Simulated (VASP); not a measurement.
Crystal: CuO.

```
Cu O
1.0
     2.29404   -1.67637    0.00000
     2.29404    1.67637    0.00000
    -0.83268    0.00000    4.95462
Cu O
2 2
Cartesian
  0.7307 -0.8382 2.4773
  1.1470 0.8382 0.0000
  1.6695 0.2736 3.7160
  2.0859 -0.2736 1.2387
```

Base run:

* Program: VASP 6.6.1
* Functional: BLYP
* Potentials or basis: VASP PAW PBE potentials, release 64 (Cu_sv_GW, O)
* Cutoff: 820 eV
* k mesh: 10 × 10 × 5
* Occupations: fermi-dirac, width 0.05 eV
* Spin: no spin polarisation

Its results: band gap on the k mesh zero (bands 25 and 26 overlap by 0.59 eV); pressure 26.5 GPa; largest force 0.028 eV/Å.

Task: The run is repeated on the same cell with these changes: functional from BLYP to SVWN5. What comes out?

Result: Band gap on the k mesh zero (bands 25 and 26 overlap by 0.60 eV); pressure 1.5 GPa; largest force 0.256 eV/Å.

SVWN5 binds more tightly than BLYP, so the same cell stands under less pressure.

Caveats: the PAW data sets were made with another functional, which shifts forces and pressure a little; semilocal functionals often make such compounds metallic where correlation or magnetic order opens a gap, which also shifts bond lengths; the cell stands under pressure (at least some runs).

Wall times with 4 atoms in the input: BLYP single point, 3.8 min on one MPI rank of Intel Xeon Platinum 8488C (Sapphire Rapids); SVWN5 single point, 6.9 min on one MPI rank of Intel Xeon 6975P-C (Granite Rapids). Launch command: `mpirun -np 1 vasp_std > vasp.out`. This isn't a like-for-like benchmark. The hosts were shared with other jobs, which can slow a run.
